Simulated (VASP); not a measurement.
# Ta2N (P-3m1) in VASP: a series of runs

The runs below take Ta2N through relaxation of cell and atoms, single point, with PBEsol, r2SCAN+D3(BJ), PBEsol+U, r2SCAN+U.

Program: VASP 6.6.1. These are calculated values, not measurements. Logs are shortened: lines on timing, memory, paths and dates and some standing lists are left out, and cuts for length are marked.

**1. The cell of the first run**

It takes space group P-3m1 (No. 164, trigonal). Conventional cell: a = 3.113 Å, b = 3.113 Å, c = 4.870 Å, α = 90.00°, β = 90.00°, γ = 120.00°. Within 3.2 Å of Ta (site symmetry 3m) lie 3 N at 2.18 Å and 12 Ta at 2.99 to 3.11 Å. Within 2.9 Å of N (site symmetry -3m) lie 6 Ta at 2.18 Å.

**2. Relaxation of cell and atoms, PBEsol, target pressure 30 GPa, at which the enthalpy is minimised**

Input file INCAR:

```
  ALGO = Normal
  EDIFF = 1E-6
  EDIFFG = -0.01
  ENCUT = 600
  GGA = PS
  IBRION = 2
  ISIF = 3
  ISMEAR = -1
  LASPH = True
  LCHARG = False
  LREAL = False
  LWAVE = False
  NELM = 80
  NSW = 60
  PREC = Accurate
  PSTRESS = 300.0
  SIGMA = 0.05
```

Input file KPOINTS:

```
k-points
0
Gamma
  10 10 6
```

Input file POSCAR:

```
Ta2N
1.0
    3.1128615060      0.0000000000      0.0000000000
   -1.5564307530      2.6958171426      0.0000000000
    0.0000000000      0.0000000000      4.8698410000
Ta N
2 1
Direct
    0.3333333333      0.6666666667      0.2547110000
    0.6666666667      0.3333333333      0.7452890000
    0.0000000000      0.0000000000      0.0000000000
```

Potentials or basis: VASP PAW PBE potentials, release 64 (Ta_pv, N).

The run is started by

```
$ cat potpaw_PBE.64/Ta_pv/POTCAR potpaw_PBE.64/N/POTCAR > POTCAR
$ mpirun -np 1 vasp_std > vasp.out
```

OUTCAR:

```text
EDIFF = 1E-6
   EDIFFG = -0.01
   ENCUT = 600
   GGA = PS
   IBRION = 2
   ISIF = 3
   ISMEAR = -1
   LASPH = True
   LREAL = False
   NELM = 80
   NSW = 60
   PREC = Accurate
   PSTRESS = 300.0

 ion  position               nearest neighbor table
   1  0.333  0.667  0.255-   3 2.18   3 2.18   3 2.18   2 2.99   2 2.99   2 2.99   2 3.06   2 3.06
                             2 3.06
   2  0.667  0.333  0.745-   3 2.18   3 2.18   3 2.18   1 2.99   1 2.99   1 2.99   1 3.06   1 3.06
                             1 3.06
   3  0.000  0.000  0.000-   1 2.18   2 2.18   1 2.18   2 2.18   2 2.18   1 2.18

  LATTYP: Found a hexagonal cell.
 ALAT       =     3.1128615060
 C/A-ratio  =     1.5644258476

  Lattice vectors:

 A1 = (   3.1128615060,   0.0000000000,   0.0000000000)
 A2 = (  -1.5564307530,   2.6958171426,   0.0000000000)
 A3 = (   0.0000000000,   0.0000000000,   4.8698410000)

Analysis of symmetry for initial positions (statically):
=====================================================================
 Subroutine PRICEL returns:
 Original cell was already a primitive cell.

 Routine SETGRP: Setting up the symmetry group for a
 hexagonal supercell.

 Subroutine GETGRP returns: Found 12 space group operations
 (whereof 12 operations were pure point group operations)
 out of a pool of 24 trial point group operations.

The static configuration has the point symmetry D_3d.

Analysis of symmetry for dynamics (positions and initial velocities):
=====================================================================
 Subroutine PRICEL returns:
 Original cell was already a primitive cell.

 Routine SETGRP: Setting up the symmetry group for a
 hexagonal supercell.

 Subroutine GETGRP returns: Found 12 space group operations
 (whereof 12 operations were pure point group operations)
 out of a pool of 24 trial point group operations.

The dynamic configuration has the point symmetry D_3d.

 Subroutine INISYM returns: Found 12 space group operations
 (whereof 12 operations are pure point group operations),
 and found     1 'primitive' translations

----------------------------------------------------------------------------------------

                                     Primitive cell

  volume of cell :      40.8663

  direct lattice vectors                    reciprocal lattice vectors
     3.112861506  0.000000000  0.000000000     0.321247829  0.185472520  0.000000000
    -1.556430753  2.695817143  0.000000000     0.000000000  0.370945041  0.000000000
     0.000000000  0.000000000  4.869841000     0.000000000  0.000000000  0.205345513

  length of vectors
     3.112861506  3.112861506  4.869841000     0.370945041  0.370945041  0.205345513

  position of ions in fractional coordinates (direct lattice)
     0.333333333  0.666666667  0.254711000
     0.666666667  0.333333333  0.745289000
     0.000000000  0.000000000  0.000000000

  ion indices of the primitive-cell ions
   primitive index   ion index
                 1           1
                 2           2
                 3           3

----------------------------------------------------------------------------------------

 KPOINTS: k-points

Automatic generation of k-mesh.
 Grid dimensions read from file:
 generate k-points for:   10   10    6

 Generating k-lattice:

  Cartesian coordinates                     Fractional coordinates (reciprocal lattice)
     0.032124783  0.018547252  0.000000000     0.100000000  0.000000000  0.000000000
     0.000000000  0.037094504  0.000000000     0.000000000  0.100000000  0.000000000
     0.000000000  0.000000000  0.034224252     0.000000000  0.000000000  0.166666667

  Length of vectors
     0.037094504  0.037094504  0.034224252

  Shift w.r.t. Gamma in fractional coordinates (k-lattice)
     0.000000000  0.000000000  0.000000000

 Subroutine IBZKPT returns following result:
 ===========================================

 Found     72 irreducible k-points:

 Following reciprocal coordinates:
            Coordinates               Weight
  0.000000  0.000000  0.000000      1.000000
  0.100000 -0.000000  0.000000      6.000000
  0.200000 -0.000000  0.000000      6.000000
  0.300000 -0.000000  0.000000      6.000000
  0.400000 -0.000000  0.000000      6.000000
  0.500000  0.000000  0.000000      3.000000
[... 16 lines left out ...]
  0.000000  0.400000  0.166667      6.000000
  0.500000  0.000000  0.166667      6.000000
 [... further k-points ...]
   k-points           NKPTS =     72   k-points in BZ     NKDIM =     72   number of bands    NBANDS=     17
   number of dos      NEDOS =    301   number of ions     NIONS =      3
   total plane-waves  NPLWV =  31360
   dimension x,y,z NGX =    28 NGY =   28 NGZ =   40
   dimension x,y,z NGXF=    56 NGYF=   56 NGZF=   80
   ions per type =               2   1
   NGX,Y,Z   is equivalent  to a cutoff of  14.95, 14.95, 13.66 a.u.
   NGXF,Y,Z  is equivalent  to a cutoff of  29.91, 29.91, 27.31 a.u.
 SYSTEM =  unknown system
   PREC   = accura    normal or accurate (medium, high low for compatibility)
   ISTART =      0    job   : 0-new  1-cont  2-samecut
   ICHARG =      2    charge: 1-file 2-atom 10-const
   ISPIN  =      1    spin polarized calculation?
   LNONCOLLINEAR =      F non collinear calculations
   LSORBIT =      F    spin-orbit coupling
   LASPH  =      T    aspherical Exc in radial PAW
   ENCUT  =  600.0 eV  44.10 Ry    6.64 a.u.   6.22  6.22  9.73*2*pi/ulx,y,z
   NELM   =     80;   NELMIN=  2; NELMDL= -5     # of ELM steps
   EDIFF  = 0.1E-05   stopping-criterion for ELM
   LREAL  =      F    real-space projection
   EDIFFG = -.1E-01   stopping-criterion for IOM
   NSW    =     60    number of steps for IOM
   IBRION =      2    ionic relax: 0-MD 1-quasi-New 2-CG
   NFREE  =      1    steps in history (QN), initial steepest desc. (CG)
   ISIF   =      3    stress and relaxation
   ISYM   =      2    0-nonsym 1-usesym 2-fastsym
   POTIM  = 0.5000    time-step for ionic-motion
   TEBEG  =    0.0;   TEEND  =   0.0 temperature during run
   PSTRESS=  300.0 pullay stress
   NELECT =      27.0000    total number of electrons
   NUPDOWN=      -1.0000    fix difference up-down
   EMIN   =  10.00;   EMAX   =-10.00  energy-range for DOS
   EFERMI =   0.00;   METHOD = LEGACY
   ISMEAR =    -1;   SIGMA  =   0.05  broadening in eV -4-tet -1-fermi 0-gaus
   EFERMI_NEDOS =   21; number of points for ismear=-14 and -15
   IALGO  =     38    algorithm
   IMIX   =      4    mixing-type and parameters
     AMIX     =   0.40;   BMIX     =  1.00
     AMIX_MAG =   1.60;   BMIX_MAG =  1.00
  volume/ion in A,a.u.               =      13.62        91.93
  Fermi-wavevector in a.u.,A,eV,Ry     =   1.425852  2.694469 27.661374  2.033054
  Thomas-Fermi vector in A             =   2.546192
   LORBIT       =      0    0 simple, 1 ext, 2 COOP (PROOUT), +10 PAW based schemes
   GGA     = PS    functional components
   LHFCALC =     F    Hartree Fock is set to
   AEXX    =    0.0000 exact exchange contribution
   IVDW    =     0    specifies the selected vdW correction
   LEPSILON=     F    determine dielectric tensor
   LRPA    =     F    only Hartree local field effects (RPA)
 conjugate gradient relaxation of ions
 non-spin polarized calculation
  energy-cutoff  :      600.00
  volume of cell :       40.87
 maximum number of plane-waves:      1387
 NGX is ok and might be reduce to    28

--------------------------------------- Ionic step        1  -------------------------------------------

 number of electron      26.9999997 magnetization

 Free energy of the ion-electron system (eV)
  ---------------------------------------------------
  ext. energy  EPLUGINS =         0.00000000
  ---------------------------------------------------
  free energy    TOTEN  =       -36.46250534 eV

  energy without entropy =      -36.44882689  energy(sigma->0) =      -36.45566612

------------------------ aborting loop because EDIFF is reached ----------------------------------------

  FORCE on cell =-STRESS in cart. coord.  units (eV):
  Direction    XX          YY          ZZ          XY          YZ          ZX
  --------------------------------------------------------------------------------------
  -------------------------------------------------------------------------------------
  Total       -2.2773358     -2.2773358     -2.1073999      0.0000000      0.0000000      0.0000000
  in kB      -89.2837963    -89.2837963    -82.6213940      0.0000000      0.0000000      0.0000000
  external PRESSURE =    -387.0629956 kB  Pullay stress =     300.0000000 kB
[... 24 lines left out ...]
  enthalpy is  TOTEN    =       -28.8104926149 eV   P V=        7.6520127271

--------------------------------------- Ionic step        2  -------------------------------------------

 number of electron      27.0000000 magnetization

 E-fermi :  12.9385     XC(G=0): -15.9185

 val. band max:       12.9184027226   @ k =  -0.1000   0.4000   0.1667
 cond. band min:      13.0070122346   @ k =   0.4000   0.2000   0.5000
 fundamental gap:      0.0886095120
 Fermi energy:        12.9384647758

 k-point     1 :       0.0000    0.0000    0.0000
  band No.  band energies     occupation
      1     -24.7021      2.00000
      2     -20.5629      2.00000
      3     -20.5629      2.00000
      4     -20.0596      2.00000
      5     -20.0596      2.00000
      6     -19.7438      2.00000
[... 9 lines left out ...]
     16      13.2382      0.00497
     17      13.3725      0.00034
[... 443 lines left out ...]
      1     -24.3708      2.00000
      2     -23.3702      2.00000
      3     -22.1708      2.00000
      4     -21.6293      2.00000
      5     -20.8015      2.00000
      6     -20.4536      2.00000
[... 9 lines left out ...]
     16      19.6631      0.00000
     17      20.0481      0.00000

 [... further k-points ...]

------------------------ aborting loop because EDIFF is reached ----------------------------------------

  FORCE on cell =-STRESS in cart. coord.  units (eV):
  Direction    XX          YY          ZZ          XY          YZ          ZX
  --------------------------------------------------------------------------------------
  -------------------------------------------------------------------------------------
  Total       63.2352750     63.2352750     61.4360246      0.0000000     -0.0000000      0.0000000
  in kB     4164.3723689   4164.3723687   4045.8823550      0.0000000     -0.0000000      0.0000000
  external PRESSURE =    3824.8756976 kB  Pullay stress =     300.0000000 kB
[... 57 lines left out ...]
  FREE ENERGIE OF THE ION-ELECTRON SYSTEM (eV)
  ---------------------------------------------------
  free  energy   TOTEN  =       -36.3478312783 eV

  energy  without entropy=      -36.3353643512  energy(sigma->0) =      -36.34159781

  enthalpy is  TOTEN    =       -29.3693453372 eV   P V=        6.9784859411

[... ionic steps 4 to 12 ...]

--------------------------------------- Ionic step       13  -------------------------------------------

 number of electron      27.0000002 magnetization

------------------------ aborting loop because EDIFF is reached ----------------------------------------

  FORCE on cell =-STRESS in cart. coord.  units (eV):
  Direction    XX          YY          ZZ          XY          YZ          ZX
  --------------------------------------------------------------------------------------
  -------------------------------------------------------------------------------------
  Total        6.7951141      6.7951141      6.8053398      0.0000000      0.0000000     -0.0000000
  in kB      299.2272738    299.2272738    299.6775714      0.0000000      0.0000000     -0.0000000
  external PRESSURE =      -0.6226270 kB  Pullay stress =     300.0000000 kB
[... 63 lines left out ...]
  enthalpy is  TOTEN    =       -29.4031870508 eV   P V=        6.8119617904

--------------------------------------- Ionic step       15  -------------------------------------------

 number of electron      27.0000002 magnetization

 Free energy of the ion-electron system (eV)
  ---------------------------------------------------
  ext. energy  EPLUGINS =         0.00000000
  ---------------------------------------------------
  free energy    TOTEN  =       -36.21549617 eV

  energy without entropy =      -36.20515059  energy(sigma->0) =      -36.21032338

 E-fermi :   8.4185     XC(G=0): -13.6049

 val. band max:        8.4046608137   @ k =   0.2000  -0.0000   0.0000
 cond. band min:       8.4538816436   @ k =   0.2000   0.1000   0.3333
 fundamental gap:      0.0492208299
 Fermi energy:         8.4185469598

 k-point     1 :       0.0000    0.0000    0.0000
  band No.  band energies     occupation
      1     -27.2785      2.00000
      2     -26.1390      2.00000
      3     -26.1390      2.00000
      4     -25.9673      2.00000
      5     -25.9673      2.00000
      6     -25.8712      2.00000
[... 9 lines left out ...]
     16       8.8673      0.00025
     17       8.8673      0.00025
[... 443 lines left out ...]
      1     -27.1677      2.00000
      2     -26.9058      2.00000
      3     -26.5419      2.00000
      4     -26.4135      2.00000
      5     -26.1682      2.00000
      6     -26.1094      2.00000
[... 9 lines left out ...]
     16      12.5704      0.00000
     17      12.8983      0.00000

 [... further k-points ...]

------------------------ aborting loop because EDIFF is reached ----------------------------------------

  FORCE on cell =-STRESS in cart. coord.  units (eV):
  Direction    XX          YY          ZZ          XY          YZ          ZX
  --------------------------------------------------------------------------------------
  -------------------------------------------------------------------------------------
  Total        6.8188169      6.8188169      6.8129359      0.0000000      0.0000000      0.0000000
  in kB      300.2868656    300.2868655    300.0278792      0.0000000      0.0000000      0.0000000
  external PRESSURE =       0.2005368 kB  Pullay stress =     300.0000000 kB
[... 18 lines left out ...]
  FREE ENERGIE OF THE ION-ELECTRON SYSTEM (eV)
  ---------------------------------------------------
  free  energy   TOTEN  =       -36.2154961728 eV

  energy  without entropy=      -36.2051505924  energy(sigma->0) =      -36.21032338

  enthalpy is  TOTEN    =       -29.4031933612 eV   P V=        6.8123028116

 reached required accuracy - stopping structural energy minimisation
```

Wall time 6.6 min (1 thread of Intel Xeon Platinum 8259CL at 2.50GHz (Skylake/Cascade Lake), shared host); peak memory 0.23 GiB.

Results:

| Item | Value |
| --- | --- |
| Free energy | -36.2155 eV |
| Relaxed volume | 12.13 Å³/atom |
| Relaxed cell | a = 2.980 Å, b = 2.980 Å, c = 4.730 Å, α = 90.00°, β = 90.00°, γ = 120.00° |
| Space group after relaxing (to 0.1 Å) | P-3m1 (No. 164) |
| Energy change on relaxing (the run minimises the enthalpy) | +82.3 meV/atom |
| Ionic steps | 15 |
| Pressure after relaxing | 30.0 GPa |
| Band gap on the k mesh | zero (an odd number of electrons rules out a gap without spin polarisation) |

The path:
```tsv
step	energy change (eV)	largest force (eV/Å)	pressure (GPa)	volume (Å³)
1	0.0000	0.2488	-8.71	40.87
2	13.0607	8.8193	412.49	24.33
3	0.1147	0.3730	21.35	37.27
4	0.1877	0.4863	26.68	36.78
5	0.2374	0.5554	29.91	36.50
6	0.2526	0.1972	30.06	36.37
7	0.2468	0.0318	29.98	36.39
8	0.2492	0.0241	30.14	36.37
9	0.2515	0.0167	30.24	36.36
10	0.2510	0.0185	30.22	36.36
11	0.2508	0.0190	30.22	36.36
12	0.2365	0.0004	29.43	36.44
13	0.2467	0.0144	29.94	36.38
14	0.2474	0.0141	30.03	36.38
15	0.2470	0.0006	30.02	36.38
```

Final structure:
```
Ta N
1.0
     2.98031    0.00000    0.00000
    -1.49016    2.58102    0.00000
     0.00000    0.00000    4.72966
Ta N
2 1
Direct
  0.33333 0.66667 0.25867
  0.66667 0.33333 0.74133
  0.00000 0.00000 0.00000
```

Levels at points of the mesh, in eV from the Fermi level:
```csv
k point,band 11,band 12,band 13,band 14,band 15,band 16,band 17
"(0.00, 0.00, 0.00)",-4.90,-0.93,-0.29,-0.29,0.19,0.45,0.45
"(0.50, 0.00, 0.00)",-5.24,-2.71,-1.17,1.77,2.34,4.57,4.73
"(0.00, 0.00, 0.50)",-3.44,-2.60,-1.24,-1.24,1.99,2.74,2.76
"(0.50, 0.00, 0.50)",-3.69,-2.14,-2.07,-0.54,0.76,4.10,4.37
```

Caveat: the cell is relaxed towards a set pressure, so the run minimises the enthalpy, not the energy; the PAW data sets were made with another functional, which shifts forces and pressure a little; spin-orbit coupling is left out, which moves the levels of the heavy elements.

**3. Single point, r2SCAN+D3(BJ)**

POSCAR is that of step 2.

Input file INCAR.step1:

```
SYSTEM = Ta2N
PREC = Accurate
ENCUT = 770
ISMEAR = -1
SIGMA = 0.05
LREAL = .FALSE.
LASPH = .TRUE.
NELM = 120
NBANDS = 22
GGA = PE
ALGO = Normal
EDIFF = 1E-5
LWAVE = .TRUE.
LCHARG = .FALSE.
GGA_COMPAT = .FALSE.
```

Input file INCAR.step2:

```
SYSTEM = Ta2N
PREC = Accurate
ENCUT = 770
EDIFF = 1E-6
ISMEAR = -1
SIGMA = 0.05
LREAL = .FALSE.
LASPH = .TRUE.
NELM = 120
ALGO = Normal
ISIF = 2
LWAVE = .FALSE.
LCHARG = .TRUE.
METAGGA = R2SCAN
LMIXTAU = .TRUE.
IVDW = 12
VDW_S6 = 1.0
VDW_S8 = 0.78981345
VDW_A1 = 0.49484001
VDW_A2 = 5.73083694
LELF = .TRUE.
LVHAR = .TRUE.
NBANDS = 22
ISTART = 1
GGA_COMPAT = .FALSE.
```

Input file KPOINTS:

```
regular mesh
0
G
  10 10 6
  0 0 0
```

Potentials or basis: VASP PAW PBE potentials, release 64 (Ta_sv_GW, N).

The run is started by

```
$ cat potpaw_PBE.64/Ta_sv_GW/POTCAR potpaw_PBE.64/N/POTCAR > POTCAR
$ cp INCAR.step1 INCAR
$ mpirun -np 1 vasp_std > vasp.out
$ cp INCAR.step2 INCAR
$ mpirun -np 1 vasp_std > vasp.out
```

It took 8.9 min on 1 thread of AMD EPYC 7R43 (Zen 3), shared host; peak memory 0.26 GiB.

It converged, with:

```yaml
Free_energy: -114.8051 eV
Pressure: -8.3 GPa
Largest_force: 0.147 eV/Å
Band_gap_on_the_k_mesh: zero (an odd number of electrons rules out a gap without spin polarisation)
Dispersion_energy_per_atom: -0.242 eV
```

Forces in eV/Å, atoms in the order of the input:
```
Ta   0.000  0.000  0.147
Ta   0.000  0.000 -0.147
N    0.000  0.000  0.000
```

Stress tensor (GPa, compression positive):
```
-9.27  0.00  0.00
 0.00 -9.27  0.00
 0.00  0.00 -6.48
```

Levels at points of the mesh, in eV from the Fermi level:
```tsv
k point	band 11	band 12	band 13	band 14	band 15	band 16	band 17	band 18	band 19	band 20
(0.00, 0.00, 0.00)	-6.40	-6.40	-5.40	-0.64	-0.21	-0.21	0.18	0.33	0.33	1.20
(0.50, 0.00, 0.00)	-6.89	-6.72	-4.72	-2.92	-1.62	1.82	1.94	3.85	4.09	4.33
(0.00, 0.00, 0.50)	-6.58	-6.58	-3.02	-2.97	-1.11	-1.11	1.80	2.06	2.38	2.38
(0.50, 0.00, 0.50)	-7.04	-6.46	-3.42	-2.47	-2.30	-0.38	0.72	3.42	3.63	4.11
```

Caveat: three body term missing; the cell stands under tension; the PAW data sets were made with another functional, which shifts forces and pressure a little; spin-orbit coupling is left out, which moves the levels of the heavy elements.

[end of part 1 of 2]

The gap in the log of VASP goes by the Fermi energy; the results here count the filled bands.